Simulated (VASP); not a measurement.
GeMo, 4 atoms in the cell. It takes space group Fd-3m (No. 227, cubic). Conventional cell: a = 6.357 Å, b = 6.357 Å, c = 6.357 Å, α = 90.00°, β = 90.00°, γ = 90.00°. Within 3.6 Å of Ge (site symmetry -43m) lie 4 Ge at 2.75 Å and 10 Mo at 2.75 to 3.18 Å. Mo (site symmetry -43m) has 10 Ge at 2.75 to 3.18 Å and 4 Mo at 2.75 Å within 3.6 Å. 

| Property | Result |
| --- | --- |
| Program | VASP 6.6.1 |
| Task | relaxation of cell and atoms |
| Functional | PBE |
| Potentials or basis | VASP PAW PBE potentials, release 64 (Ge_d, Mo_sv) |
| Cutoff | 600 eV |
| k mesh | 12 × 12 × 12 |
| Occupations | gaussian, width 0.1 eV |
| Spin | no spin polarisation |
| Dipole correction | no |
| Further INCAR settings | ALGO = Normal; EDIFF = 1e-06; IBRION = 2; EDIFFG = -0.01; NSW = 100; ISIF = 3 |

Potentials or basis: VASP PAW PBE potentials, release 64 (Ge_d, Mo_sv).

Launch:

```console
$ cat potpaw_PBE.64/Ge_d/POTCAR potpaw_PBE.64/Mo_sv/POTCAR > POTCAR
$ mpirun -np 1 vasp_std > vasp.out
```

Hardware: 1 thread of Intel(R) Xeon(R) 6975P-C (Granite Rapids), on a shared host.

How long does it take, and how much memory?

It took 2.1 min on 1 thread of Intel(R) Xeon(R) 6975P-C (Granite Rapids), on a shared host, peak memory 0.32 GiB. Counts: scf iterations 27, k points 72, ion steps 3.
